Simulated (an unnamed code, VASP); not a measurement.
**NbN: VASP beside the unnamed code**

Contents of INCAR:

```
ALGO = Normal ; EDIFF = 1E-6
ENCUT = 600 ; GGA = CA
GGA_COMPAT = False ; ISIF = 2
ISMEAR = 0 ; ISPIN = 2
LASPH = True ; LCHARG = False
LDAU = True ; LDAUJ = 0 0
LDAUL = 2 -1 ; LDAUPRINT = 1
LDAUTYPE = 2 ; LDAUU = 3 0
LMAXMIX = 4 ; LORBIT = 11
LREAL = False ; LWAVE = False
MAGMOM = 2 0 ; NBANDS = 20
NELM = 200 ; PREC = Accurate
SIGMA = 0.05
```

File KPOINTS:

```
k-points
0
Gamma
  7 7 7
```

POSCAR

```
NbN
1.0
    0.0000000000      2.1945007300      2.1945007300
    2.1945007300      0.0000000000      2.1945007300
    2.1945007300      2.1945007300      0.0000000000
Nb N
1 1
Direct
    0.5000000000      0.5000000000      0.5000000000
    0.0000000000      0.0000000000      0.0000000000
```

Input for the unnamed code:

```yaml
crystal:
  lattice:
    - [0.0, 2.19450073, 2.19450073]
    - [2.19450073, 0.0, 2.19450073]
    - [2.19450073, 2.19450073, 0.0]
  atoms:
    - { symbol: Nb, position: [0.5, 0.5, 0.5], spin: 2.0 }
    - { symbol: "N", position: [0.0, 0.0, 0.0] }
basis:
  ecutwfc: 420
  ecutrho_ratio: 4
kpoints:
  mp_grid: { grid: [7, 7, 7] }
hamiltonian:
  xc: lda
  hubbard: { sites: [{ site: 0, l: d, u_eff: 3.0 }] }
scf:
  occupations: { method: gaussian, width: 0.05 }
  lower_state_search: "off"
  max_iter: 150
output:
  forces: true
  stress: true
  eigenvalues: true
  populations: true
  hubbard: { sites: [{ site: 0, l: d }] }
magnetization:
  spin_polarized: true
```

Alike in both runs: task single point; functional LDA; k mesh 7 × 7 × 7; occupations gaussian, width 0.05 eV; collinear spin; Hubbard terms Nb d U = 3.0 eV.

|  | VASP | unnamed code |
| --- | --- | --- |
| version | VASP 6.6.1 | unnamed code |
| potentials or method | VASP PAW LDA potentials, release 64 (Nb_sv, N) | scalar-relativistic, plane waves, PAW |
| plane-wave cutoff (eV) | 600 | 420 |
| valence electrons in the cell | 18 | 18 |

The unnamed code gave:

| Item | Value |
| --- | --- |
| gap on the k mesh at the Fermi level (eV) | none |
| pressure (GPa) | -5.8 |
| net moment per atom (μB) | 0.04 |
| size of the moment on the site where the two differ most (μB) | 0.05 |

Q: Estimate VASP's values.

A: gap on the k mesh at the Fermi level (eV): none; pressure (GPa): -0.4; net moment per atom (μB): 0.06; size of the moment on the site where the two differ most (μB): 0.09.

LDA's correlation is that of Perdew and Zunger in VASP and of Perdew and Wang (1992) in the unnamed code. Site moments also hang on the region over which each program counts them. The programs project onto different local orbitals, so the same U acts differently, and such runs can settle in different states. A gap of «none» marks a metal or a gap that the smearing closes. The unnamed code's warnings: filled band counts differ across k points, seeded moment not kept.

Time and hardware:

|  | VASP | unnamed code |
| --- | --- | --- |
| wall time | not given | 2.5 s |
| run on | 1 core | 2 threads |
| processor | Intel Xeon 8259CL | Intel Xeon Platinum 8488C (Sapphire Rapids) |
| launch command | `mpirun -np 1 vasp_std > vasp.out` | `dft run input.yaml --threads 2 --pin off --max-ram 3072MiB --backend cpu --events-out ev --progress --plain --runs-dir out` |

Each run was timed once on a shared host, so it is rough. A run may also have computed things that aren't shown. The unnamed code was a development build. These times show the scale of the cost.
